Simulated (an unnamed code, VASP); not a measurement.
## BaO in VASP and in the unnamed code

Contents of POSCAR:

```
BaO
1.0
    0.0000000000      2.6763106605      2.6763106605
    2.6763106605      0.0000000000      2.6763106605
    2.6763106605      2.6763106605      0.0000000000
Ba O
1 1
Direct
    0.0000000000      0.0000000000      0.0000000000
    0.5000000000      0.5000000000      0.5000000000
```

The input INCAR.step1:

```
SYSTEM = BaO
PREC = Accurate
ENCUT = 660
ISMEAR = 0
SIGMA = 0.01
LREAL = .FALSE.
LASPH = .TRUE.
NELM = 120
NBANDS = 15
GGA = PE
ALGO = Normal
EDIFF = 1E-5
LWAVE = .TRUE.
LCHARG = .FALSE.
GGA_COMPAT = .FALSE.
```

INCAR.step2

```
SYSTEM = BaO
PREC = Accurate
ENCUT = 660
EDIFF = 1E-6
ISMEAR = 0
SIGMA = 0.01
LREAL = .FALSE.
LASPH = .TRUE.
NELM = 120
ALGO = Normal
ISIF = 2
LWAVE = .FALSE.
LCHARG = .TRUE.
METAGGA = R2SCAN
LMIXTAU = .TRUE.
LELF = .TRUE.
LVHAR = .TRUE.
NBANDS = 15
ISTART = 1
GGA_COMPAT = .FALSE.
```

File KPOINTS:

```
Automatic mesh
0
G
  8 8 8
  0 0 0
```

Input for the unnamed code:

```yaml
crystal:
  lattice:
    - [0.0, 2.6763106605, 2.6763106605]
    - [2.6763106605, 0.0, 2.6763106605]
    - [2.6763106605, 2.6763106605, 0.0]
  atoms:
    - { symbol: Ba, position: [0.0, 0.0, 0.0] }
    - { symbol: O, position: [0.5, 0.5, 0.5] }
kpoints:
  mp_grid: { grid: [8, 8, 8] }
  band_path:
    path:
      - [0.0, 0.0, 0.0]
      - [0.5, 0.0, 0.5]
      - [0.625, 0.25, 0.625]
      - [0.375, 0.375, 0.75]
      - [0.5, 0.5, 0.5]
      - [0.5, 0.25, 0.75]
    npoints: 1
hamiltonian:
  xc: r2scan
scf:
  occupations: { method: fixed }
  n_extra_bands: 4
output:
  forces: true
  stress: true
  eigenvalues: true
```

Change from the starting cell: hydrostatic strain -3.5%.

Alike in both runs: task single point; functional r2SCAN; k mesh 8 × 8 × 8; no spin polarisation.

|  | VASP | unnamed code |
| --- | --- | --- |
| version | VASP 6.6.1 | unnamed code |
| potentials or method | VASP PAW PBE potentials, release 64 (Ba_sv, O) | plane waves, PAW |
| plane-wave cutoff (eV) | 660 | 500 |
| occupations | gaussian, width 0.01 eV | fixed |
| valence electrons in the cell | 16 | 16 |

VASP gave:

| Quantity | Value |
| --- | --- |
| gap on the k mesh at the Fermi level (eV) | 1.89 |
| pressure (GPa) | 12.7 |

Task: Estimate the unnamed code's values.

Result: gap on the k mesh at the Fermi level (eV): 1.96; pressure (GPa): 10.2.

VASP's potentials were made for PBE, not for r2SCAN.

Spin-orbit coupling is off throughout.
